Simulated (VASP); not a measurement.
Crystal: Se.

```
Se
1.0
     4.45216    0.00000    0.00000
    -2.22608    3.85568    0.00000
     0.00000    0.00000    4.94556
Se
3
Direct
  0.21737 0.00000 0.16667
  0.00000 0.21737 0.83333
  0.78263 0.78263 0.50000
```

| Property | Result |
| --- | --- |
| Program | VASP 6.6.1 |
| Task | relaxation of shape and atoms at fixed volume |
| Functional | r2SCAN |
| Potentials or basis | VASP PAW PBE potentials, release 64 (Se) |
| Cutoff | 600 eV |
| k mesh | 6 × 6 × 6 |
| Occupations | gaussian, width 0.02 eV |
| Spin | no spin polarisation |

At the start: pressure 1.7 GPa; volume 28.30 Å³/atom.

Problem. How do energy, volume and symmetry change on relaxing?

Solution. Over 6 steps the energy falls by 3.6 meV/atom; space group P3_221 (No. 154, to 0.1 Å) before and after.

The path:
```csv
step,energy change (eV),largest force (eV/Å),pressure (GPa),volume (Å³)
1,0.0000,0.3300,1.68,84.90
2,-0.0102,0.0271,0.54,84.90
3,-0.0103,0.0190,0.37,84.90
4,-0.0103,0.0123,0.40,84.90
5,-0.0106,0.0058,0.37,84.90
6,-0.0108,0.0065,0.33,84.90
```

Final structure:
```
Se
1.0
     4.42737    0.00000    0.00000
    -2.21369    3.83422    0.00000
     0.00000    0.00000    5.00109
Se
3
Direct
  0.22107 0.00000 0.16667
  0.00000 0.22107 0.83333
  0.77893 0.77893 0.50000
```

Caveat: the PAW data sets were made with another functional, which shifts forces and pressure a little.

Cost: the r2SCAN cell relaxation behind this (3 atoms in its input) took 8.5 min (wall time) on one MPI rank of Intel Xeon Platinum 8259CL (Skylake/Cascade Lake). The command was `mpirun -np 1 vasp_std > vasp.out`. The host was shared, so the time is rough.
